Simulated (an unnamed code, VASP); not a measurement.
Two plane-wave programs on BaAg2As2

```xyz
5
Lattice="-2.2866 2.2866 5.6296 2.2866 -2.2866 5.6296 2.2866 2.2866 -5.6296" Properties=species:S:1:pos:R:3 pbc="T T T"
Ba    0.0000    0.0000    0.0000
Ag    0.0000    2.2866    2.8148
Ag    2.2866    0.0000    2.8148
As    0.0000    0.0000    4.3285
As    0.0000    0.0000    6.9308
```

Alike in both runs: task single point; functional PBE; k mesh 8 × 8 × 8; occupations fermi-dirac, width 0.02 eV; no spin polarisation.

|  | VASP | unnamed code |
| --- | --- | --- |
| version | VASP 6.6.1 | unnamed code |
| potentials or method | VASP PAW PBE potentials, release 64 (Ba_sv, Ag_sv_GW, As_d) | plane waves, PAW |
| plane-wave cutoff (eV) | 630 | 420 |
| valence electrons in the cell | 78 | 78 |

|  | VASP | unnamed code | unnamed code less VASP |
| --- | --- | --- | --- |
| pressure (GPa) | 1.4 | 1.1 | -0.27 |
| traceless stress, the component that is largest in VASP (GPa) | 0.39 | 0.39 | +0.001 |
| rms of the force components (eV/Å) | 0.030 | 0.020 | -0.0100 |

Atom by atom the forces differ by 0.010 eV/Å (rms over components). The functional is the same, so the differences come from potentials, cutoffs and numerics.

Neither program's run includes spin-orbit coupling.

How long it took:

- unnamed code: 11 s of wall time on 2 threads of an AMD EPYC 7R13 (Zen 3), started by `dft run input.yaml --threads 2 --pin off --max-ram 20275MiB --backend cpu --events-out ev --progress --plain --runs-dir out`.

Each run was timed once on a host shared with other jobs, which can slow it. A run may also have computed things that aren't shown. The unnamed code was a development build.
